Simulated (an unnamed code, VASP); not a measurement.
## Two plane-wave programs on SiSn4

File INCAR:

```
SYSTEM = SiSn4
PREC = Accurate
ENCUT = 600
EDIFF = 1E-6
ISMEAR = 0
SIGMA = 0.1
LREAL = .False.
LASPH = .True.
NELM = 80
ALGO = Fast
ISIF = 3
LWAVE = .False.
LCHARG = .False.
GGA = PE
IBRION = 2
NSW = 90
EDIFFG = -0.04
```

The input KPOINTS:

```
Automatic mesh
0
Gamma
  4 4 6
  0 0 0
```

POSCAR

```
SiSn4
1.0
    3.8494165000     -4.6163895800      0.0000000000
    3.8494165000      4.6163895800      0.0000000000
    0.0000000000      0.0000000000      3.5077117000
Si Sn
1 4
Direct
    0.5000000000      0.5000000000      0.5000000000
    0.7327440800      0.2672559200      0.5000000000
    0.2835574700      0.2835574700      0.0000000000
    0.7164425300      0.7164425300      0.0000000000
    0.2672559200      0.7327440800      0.5000000000
```

Input for the unnamed code:

```yaml
crystal:
  lattice:
    - [3.8494165, -4.61638958, 0.0]
    - [3.8494165, 4.61638958, 0.0]
    - [0.0, 0.0, 3.5077117]
  atoms:
    - { symbol: Si, position: [0.5, 0.5, 0.5] }
    - { symbol: Sn, position: [0.73274408, 0.26725592, 0.5] }
    - { symbol: Sn, position: [0.28355747, 0.28355747, 0.0] }
    - { symbol: Sn, position: [0.71644253, 0.71644253, 0.0] }
    - { symbol: Sn, position: [0.26725592, 0.73274408, 0.5] }
basis:
  ecutwfc: 420
kpoints:
  mp_grid: { grid: [4, 4, 6] }
hamiltonian:
  xc: pbe
scf:
  occupations: { method: gaussian, width: 0.1 }
  lower_state_search: "off"
output:
  forces: true
  stress: true
  eigenvalues: true
relax:
  adjacent_minimum: "off"
  f_tol: 0.04
  max_steps: 70
  cell: { stress_tol: 0.4 }
```

Change from the starting cell: species swapped into the FeCl4 type (Cmmm, No. 65).

Alike in both runs: task relaxation of cell and atoms; functional PBE; k mesh 4 × 4 × 6; occupations gaussian, width 0.1 eV; no spin polarisation.

|  | VASP | unnamed code |
| --- | --- | --- |
| version | VASP 6.6.1 | unnamed code |
| potentials or method | VASP PAW PBE potentials, release 64 (Si, Sn_d) | scalar-relativistic, plane waves, PAW |
| plane-wave cutoff (eV) | 600 | 420 |
| valence electrons in the cell | 60 | 60 |

|  | VASP | unnamed code | unnamed code less VASP |
| --- | --- | --- | --- |
| gap on the k mesh at the Fermi level, each at its own relaxed structure (eV) | none | none | - |
| relaxed volume (Å³/atom) | 27.00 | 27.06 | +0.067 |
| relaxed length of the cell vector where the two differ most in proportion (Å) | 5.961 | 5.970 | +0.0090 |

A gap of «none» marks a metal or a gap that the smearing closes.

Cost of the runs:

|  | unnamed code | VASP |
| --- | --- | --- |
| wall time | 55 s | not given |
| run on | 1 thread | 1 core |
| processor | Intel Xeon Platinum 8488C (Sapphire Rapids) | AMD EPYC 9755 |
| launch command | `dft run input.yaml --threads 1 --pin off --max-ram 2560MiB --backend cpu --events-out ev --progress --plain --runs-dir out` | `mpirun -np 1 vasp_std > vasp.out` |

Each time is that of a single run on a host shared with other jobs, which can slow it. The unnamed code's time covers its whole relaxation, of 9 steps. The unnamed code was a development build. These times show the scale of the cost.
